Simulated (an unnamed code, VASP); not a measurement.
Two plane-wave programs on CdTe

```
Te Cd
1.0
     0.00000    3.11979    3.11979
     3.11979    0.00000    3.11979
     3.11979    3.11979    0.00000
Te Cd
1 1
Direct
  0.50000 0.50000 0.50000
  0.00000 0.00000 0.00000
```

Alike in both runs: task single point; functional r2SCAN; dispersion D4; k mesh 5 × 5 × 5; no spin polarisation.

```csv
,VASP,unnamed code
version,VASP 6.6.1,unnamed code
potentials or method,"VASP PAW PBE potentials, release 64 (Te, Cd), cutoff 550 eV",PAW plane waves
occupations,"fermi-dirac, width 0.1 eV",fermi-dirac
valence electrons in the cell,18,36
```

|  | VASP | unnamed code | unnamed code less VASP |
| --- | --- | --- | --- |
| gap on the k mesh at the Fermi level (eV) | none | none | - |
| pressure (GPa) | -3.9 | -4.0 | -0.11 |

VASP's potentials were made for PBE, not for r2SCAN. A gap of «none» marks a metal or a gap that the smearing closes. VASP's potentials hold 18 valence electrons a cell and the unnamed code's 36, so a difference there can come from the potentials and not from the codes.

Spin-orbit coupling is off throughout.
